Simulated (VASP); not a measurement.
# NaF (Fm-3m) in VASP: further runs

Runs on NaF. Level: LDA. Tasks: single point, relaxation of cell and atoms.

All numbers are computed with VASP 6.6.1; they aren't measurements. Logs are shortened: lines on timing, memory, paths and dates and some standing lists are left out, and cuts for length are marked.

### 1 The cell of the first run

Symmetry: Fm-3m, No. 225, cubic system. Conventional cell: a = 4.504 Å, b = 4.504 Å, c = 4.504 Å, α = 90.00°, β = 90.00°, γ = 90.00°. Within 3.0 Å of Na (site symmetry m-3m) lie 6 F at 2.25 Å. F (site symmetry m-3m) has 6 Na at 2.25 Å within 3.0 Å.

### 2 Single point, LDA

The input, INCAR:

```
SYSTEM = NaF
ALGO     = Normal         ! electronic algorithm
EDIFF    = 1E-6           ! SCF threshold, eV
ENCUT    = 600            ! plane-wave cutoff, eV
GGA      = CA             ! functional
GGA_COMPAT= .FALSE.      
ISIF     = 2              ! what is computed and relaxed
ISMEAR   = -1             ! smearing method
LASPH    = .TRUE.         ! aspherical terms in the spheres
LCHARG   = .FALSE.        ! write CHGCAR
LREAL    = .FALSE.        ! projectors in reciprocal space
LWAVE    = .FALSE.        ! write WAVECAR
NBANDS   = 14             ! bands
NELM     = 120            ! most SCF steps
PREC     = Accurate       ! precision mode
SIGMA    = 0.08           ! smearing width, eV
```

The input, KPOINTS:

```
k-points
0
G
  16 16 16
  0 0 0
```

The input, POSCAR:

```
NaF
1.0
    0.0000000000      2.2517789485      2.2517789485
    2.2517789485      0.0000000000      2.2517789485
    2.2517789485      2.2517789485      0.0000000000
Na F
1 1
Direct
    0.0000000000      0.0000000000      0.0000000000
    0.5000000000      0.5000000000      0.5000000000
```

Potentials or basis: VASP PAW LDA potentials, release 64 (Na_pv, F).

Launch:

```
$ cat potpaw_LDA.64/Na_pv/POTCAR potpaw_LDA.64/F/POTCAR > POTCAR
$ mpirun -np 1 vasp_std > vasp.out
```

OUTCAR:

```text
SYSTEM = NaF
   EDIFF = 1E-6
   ENCUT = 600
   GGA = CA
   ISIF = 2
   ISMEAR = -1
   LASPH = .TRUE.
   LREAL = .FALSE.
   NELM = 120
   PREC = Accurate

 ion  position               nearest neighbor table
   1  0.000  0.000  0.000-   2 2.25   2 2.25   2 2.25   2 2.25   2 2.25   2 2.25
   2  0.500  0.500  0.500-   1 2.25   1 2.25   1 2.25   1 2.25   1 2.25   1 2.25

  LATTYP: Found a face centered cubic cell.
 ALAT       =     4.5035578970

  Lattice vectors:

 A1 = (   0.0000000000,   2.2517789485,   2.2517789485)
 A2 = (   2.2517789485,   0.0000000000,   2.2517789485)
 A3 = (   2.2517789485,   2.2517789485,   0.0000000000)

Analysis of symmetry for initial positions (statically):
=====================================================================
 Subroutine PRICEL returns:
 Original cell was already a primitive cell.

 Routine SETGRP: Setting up the symmetry group for a
 face centered cubic supercell.

 Subroutine GETGRP returns: Found 48 space group operations
 (whereof 48 operations were pure point group operations)
 out of a pool of 48 trial point group operations.

The static configuration has the point symmetry O_h .

Analysis of symmetry for dynamics (positions and initial velocities):
=====================================================================
 Subroutine PRICEL returns:
 Original cell was already a primitive cell.

 Routine SETGRP: Setting up the symmetry group for a
 face centered cubic supercell.

 Subroutine GETGRP returns: Found 48 space group operations
 (whereof 48 operations were pure point group operations)
 out of a pool of 48 trial point group operations.

The dynamic configuration has the point symmetry O_h .

 Subroutine INISYM returns: Found 48 space group operations
 (whereof 48 operations are pure point group operations),
 and found     1 'primitive' translations

----------------------------------------------------------------------------------------

                                     Primitive cell

  volume of cell :      22.8353

  direct lattice vectors                    reciprocal lattice vectors
     0.000000000  2.251778949  2.251778949    -0.222046662  0.222046662  0.222046662
     2.251778949  0.000000000  2.251778949     0.222046662 -0.222046662  0.222046662
     2.251778949  2.251778949  0.000000000     0.222046662  0.222046662 -0.222046662

  length of vectors
     3.184496328  3.184496328  3.184496328     0.384596101  0.384596101  0.384596101

  position of ions in fractional coordinates (direct lattice)
     0.000000000  0.000000000  0.000000000
     0.500000000  0.500000000  0.500000000

  ion indices of the primitive-cell ions
   primitive index   ion index
                 1           1
                 2           2

----------------------------------------------------------------------------------------

 KPOINTS: k-points

Automatic generation of k-mesh.
 Grid dimensions read from file:
 generate k-points for:   16   16   16

 Generating k-lattice:

  Cartesian coordinates                     Fractional coordinates (reciprocal lattice)
    -0.013877916  0.013877916  0.013877916     0.062500000  0.000000000  0.000000000
     0.013877916 -0.013877916  0.013877916     0.000000000  0.062500000  0.000000000
     0.013877916  0.013877916 -0.013877916     0.000000000  0.000000000  0.062500000

  Length of vectors
     0.024037256  0.024037256  0.024037256

  Shift w.r.t. Gamma in fractional coordinates (k-lattice)
     0.000000000  0.000000000  0.000000000

 Subroutine IBZKPT returns following result:
 ===========================================

 Found    145 irreducible k-points:

 Following reciprocal coordinates:
            Coordinates               Weight
  0.000000  0.000000  0.000000      1.000000
  0.062500  0.000000  0.000000      8.000000
  0.125000  0.000000  0.000000      8.000000
  0.187500  0.000000  0.000000      8.000000
  0.250000  0.000000  0.000000      8.000000
  0.312500  0.000000  0.000000      8.000000
[... 16 lines left out ...]
 -0.125000  0.062500  0.000000     24.000000
 -0.062500  0.062500  0.000000     12.000000
 [... further k-points ...]
   k-points           NKPTS =    145   k-points in BZ     NKDIM =    145   number of bands    NBANDS=     14
   number of dos      NEDOS =    301   number of ions     NIONS =      2
   total plane-waves  NPLWV =  21952
   dimension x,y,z NGX =    28 NGY =   28 NGZ =   28
   dimension x,y,z NGXF=    56 NGYF=   56 NGZF=   56
   ions per type =               1   1
   NGX,Y,Z   is equivalent  to a cutoff of  14.62, 14.62, 14.62 a.u.
   NGXF,Y,Z  is equivalent  to a cutoff of  29.23, 29.23, 29.23 a.u.
 SYSTEM =  NaF
   PREC   = accura    normal or accurate (medium, high low for compatibility)
   ISTART =      0    job   : 0-new  1-cont  2-samecut
   ICHARG =      2    charge: 1-file 2-atom 10-const
   ISPIN  =      1    spin polarized calculation?
   LNONCOLLINEAR =      F non collinear calculations
   LSORBIT =      F    spin-orbit coupling
   LASPH  =      T    aspherical Exc in radial PAW
   ENCUT  =  600.0 eV  44.10 Ry    6.64 a.u.   6.36  6.36  6.36*2*pi/ulx,y,z
   NELM   =    120;   NELMIN=  2; NELMDL= -5     # of ELM steps
   EDIFF  = 0.1E-05   stopping-criterion for ELM
   LREAL  =      F    real-space projection
   EDIFFG = 0.1E-04   stopping-criterion for IOM
   NSW    =      0    number of steps for IOM
   IBRION =     -1    ionic relax: 0-MD 1-quasi-New 2-CG
   NFREE  =      0    steps in history (QN), initial steepest desc. (CG)
   ISIF   =      2    stress and relaxation
   ISYM   =      2    0-nonsym 1-usesym 2-fastsym
   POTIM  = 0.5000    time-step for ionic-motion
   TEBEG  =    0.0;   TEEND  =   0.0 temperature during run
   PSTRESS=    0.0 pullay stress
   NELECT =      14.0000    total number of electrons
   NUPDOWN=      -1.0000    fix difference up-down
   EMIN   =  10.00;   EMAX   =-10.00  energy-range for DOS
   EFERMI =   0.00;   METHOD = LEGACY
   ISMEAR =    -1;   SIGMA  =   0.08  broadening in eV -4-tet -1-fermi 0-gaus
   EFERMI_NEDOS =   21; number of points for ismear=-14 and -15
   IALGO  =     38    algorithm
   IMIX   =      4    mixing-type and parameters
     AMIX     =   0.40;   BMIX     =  1.00
     AMIX_MAG =   1.60;   BMIX_MAG =  1.00
  volume/ion in A,a.u.               =      11.42        77.05
  Fermi-wavevector in a.u.,A,eV,Ry     =   1.390748  2.628133 26.316114  1.934180
  Thomas-Fermi vector in A             =   2.514653
   LORBIT       =      0    0 simple, 1 ext, 2 COOP (PROOUT), +10 PAW based schemes
   GGA     = CA    functional components
   LHFCALC =     F    Hartree Fock is set to
   AEXX    =    0.0000 exact exchange contribution
   IVDW    =     0    specifies the selected vdW correction
   LEPSILON=     F    determine dielectric tensor
   LRPA    =     F    only Hartree local field effects (RPA)
 non-spin polarized calculation
  energy-cutoff  :      600.00
  volume of cell :       22.84
 maximum number of plane-waves:       778
 NGX is ok and might be reduce to    28

 number of electron      14.0000003 magnetization

 Free energy of the ion-electron system (eV)
  ---------------------------------------------------
  ext. energy  EPLUGINS =         0.00000000
  ---------------------------------------------------
  free energy    TOTEN  =        -9.33451657 eV

  energy without entropy =       -9.33451657  energy(sigma->0) =       -9.33451657

 E-fermi :  -0.2786     XC(G=0): -10.3810

 val. band max:       -2.1169702126   @ k =   0.0000   0.0000   0.0000
 cond. band min:       4.3173273733   @ k =   0.0000   0.0000   0.0000
 fundamental gap:      6.4342975859
 Fermi energy:        -0.2785551887

 k-point     1 :       0.0000    0.0000    0.0000
  band No.  band energies     occupation
      1     -21.0384      2.00000
      2     -20.6373      2.00000
      3     -20.6373      2.00000
      4     -20.6373      2.00000
      5      -2.1170      2.00000
      6      -2.1170      2.00000
      7      -2.1170      2.00000
      8       4.3173      0.00000
      9      17.0110      0.00000
     10      17.0110      0.00000
     11      17.0110      0.00000
     12      20.0066      0.00000
     13      22.3341      0.00000
     14      22.3341      0.00000

 k-point     2 :       0.0625    0.0000    0.0000
  band No.  band energies     occupation
      1     -21.1125      2.00000
      2     -20.6380      2.00000
      3     -20.6380      2.00000
      4     -20.5560      2.00000
      5      -2.2121      2.00000
      6      -2.1293      2.00000
      7      -2.1293      2.00000
      8       4.4728      0.00000
      9      16.3630      0.00000
     10      17.0828      0.00000
     11      17.0828      0.00000
     12      20.7647      0.00000
     13      22.1766      0.00000
     14      22.1766      0.00000

 k-point     3 :       0.1250    0.0000    0.0000
  band No.  band energies     occupation
      1     -21.2527      2.00000
      2     -20.6397      2.00000
      3     -20.6397      2.00000
      4     -20.3953      2.00000
      5      -2.4664      2.00000
      6      -2.1644      2.00000
      7      -2.1644      2.00000
      8       4.9048      0.00000
      9      15.2250      0.00000
     10      17.2872      0.00000
     11      17.2872      0.00000
     12      21.8211      0.00000
     13      21.8211      0.00000
     14      22.0951      0.00000
[... 324 lines left out ...]
 k-point    23 :      -0.1250    0.0625    0.0000
  band No.  band energies     occupation
      1     -21.3204      2.00000
      2     -20.6485      2.00000
      3     -20.6377      2.00000
      4     -20.3095      2.00000
      5      -2.6222      2.00000
      6      -2.2083      2.00000
      7      -2.1840      2.00000
      8       5.2140      0.00000
      9      14.6775      0.00000
     10      17.2383      0.00000
     11      17.5346      0.00000
     12      21.1888      0.00000
     13      21.9941      0.00000
     14      22.8462      0.00000

 k-point    24 :      -0.0625    0.0625    0.0000
  band No.  band energies     occupation
      1     -21.1966      2.00000
      2     -20.6430      2.00000
      3     -20.6371      2.00000
      4     -20.4584      2.00000
      5      -2.3525      2.00000
      6      -2.1580      2.00000
      7      -2.1458      2.00000
      8       4.7190      0.00000
      9      15.6746      0.00000
     10      17.1109      0.00000
     11      17.2407      0.00000
     12      21.6578      0.00000
     13      21.7006      0.00000
     14      22.2111      0.00000

 [... further k-points ...]

------------------------ aborting loop because EDIFF is reached ----------------------------------------

  FORCE on cell =-STRESS in cart. coord.  units (eV):
  Direction    XX          YY          ZZ          XY          YZ          ZX
  --------------------------------------------------------------------------------------
  -------------------------------------------------------------------------------------
  Total       -0.0272589     -0.0272589     -0.0272589      0.0000000     -0.0000000     -0.0000000
  in kB       -1.9125460     -1.9125460     -1.9125460      0.0000000     -0.0000000     -0.0000000
  external PRESSURE =      -1.9125460 kB  Pullay stress =       0.0000000 kB

 VOLUME and BASIS-vectors are now :
 -----------------------------------------------------------------------------
  energy-cutoff  :      600.00
  volume of cell :       22.84
      direct lattice vectors                 reciprocal lattice vectors
     0.000000000  2.251778949  2.251778949    -0.222046662  0.222046662  0.222046662
     2.251778949  0.000000000  2.251778949     0.222046662 -0.222046662  0.222046662
     2.251778949  2.251778949  0.000000000     0.222046662  0.222046662 -0.222046662

 POSITION                                       TOTAL-FORCE (eV/Angst)
 -----------------------------------------------------------------------------------
      0.00000      0.00000      0.00000        -0.000000     -0.000000     -0.000000
      2.25178      2.25178      2.25178         0.000000      0.000000      0.000000
 -----------------------------------------------------------------------------------
    total drift:                                0.000000      0.000000      0.000000

  FREE ENERGIE OF THE ION-ELECTRON SYSTEM (eV)
  ---------------------------------------------------
  free  energy   TOTEN  =        -9.3345165737 eV

  energy  without entropy=       -9.3345165736  energy(sigma->0) =       -9.33451657
```

Run time: 90 s. Hardware: 1 thread of Intel Xeon 8259CL, shared host; peak memory 0.17 GiB.

What came out:

```
Free energy            : -9.3345 eV
Pressure               : -0.2 GPa
Band gap on the k mesh : 6.43 eV
```

### 3 Relaxation of cell and atoms, LDA

This run uses another cell than the first one, of 12.49 Å³/atom.

The input, INCAR:

```
SYSTEM = NaF
PREC = Accurate
ENCUT = 600
EDIFF = 1E-7
ISMEAR = -1
SIGMA = 0.08
LREAL = .FALSE.
LASPH = .TRUE.
NELM = 120
ALGO = Normal
ISIF = 3
LWAVE = .FALSE.
LCHARG = .FALSE.
IBRION = 2
NSW = 100
EDIFFG = -0.002
GGA_COMPAT = .FALSE.
NELMIN = 4
```

The input, KPOINTS:

```
Automatic mesh
0
G
  16 16 16
  0 0 0
```

The input, POSCAR:

```
NaF
1.0
    0.0000000000      2.3200000000      2.3200000000
    2.3200000000      0.0000000000      2.3200000000
    2.3200000000      2.3200000000      0.0000000000
Na F
1 1
Direct
    0.0000000000      0.0000000000      0.0000000000
    0.5000000000      0.5000000000      0.5000000000
```

Potentials or basis: VASP PAW LDA potentials, release 64 (Na_pv, F).

Launch:

```
$ cat potpaw_LDA.64/Na_pv/POTCAR potpaw_LDA.64/F/POTCAR > POTCAR
$ mpirun -np 1 vasp_std > vasp.out
```

It took 3.2 min on 1 thread of Intel Xeon 8259CL, shared host; peak memory 0.18 GiB.

The run converged. Its results:

- Free energy: -9.3403 eV
- Relaxed volume: 11.37 Å³/atom
- Relaxed cell: a = 3.180 Å, b = 3.180 Å, c = 3.180 Å, α = 60.00°, β = 60.00°, γ = 60.00°
- Space group after relaxing (to 0.1 Å): Fm-3m (No. 225)
- Energy gained by relaxing: 17.9 meV/atom
- Ionic steps: 4
- Pressure after relaxing: 0.0 GPa
- Band gap on the k mesh: 6.46 eV

The path:
```csv
step,energy change (eV),largest force (eV/Å),pressure (GPa),volume (Å³)
1,0.0000,0.0000,-4.68,24.97
2,-0.0287,0.0000,-2.31,23.68
3,-0.0357,0.0000,-0.14,22.78
4,-0.0357,0.0000,0.02,22.73
```

Final structure:
```xyz
2
Lattice="0.0000 2.2484 2.2484 2.2484 0.0000 2.2484 2.2484 2.2484 0.0000" Properties=species:S:1:pos:R:3 pbc="T T T"
Na    4.4967    4.4967    4.4967
F     2.2484    2.2484    2.2484
```

Levels at points of the mesh, in eV from the valence-band top:
| k point | band 5 | band 6 | band 7 | band 8 | band 9 | band 10 |
| --- | --- | --- | --- | --- | --- | --- |
| (0.00, 0.00, 0.00) | 0.00 | 0.00 | 0.00 | 6.46 | 19.16 | 19.16 |
| (0.50, 0.00, 0.00) | -1.87 | -0.32 | -0.32 | 10.94 | 12.87 | 20.65 |
| (0.50, 0.50, 0.00) | -1.47 | -0.46 | -0.46 | 13.12 | 13.51 | 14.15 |

A k mesh can miss the band edges. LDA usually gives volumes a few per cent too small.
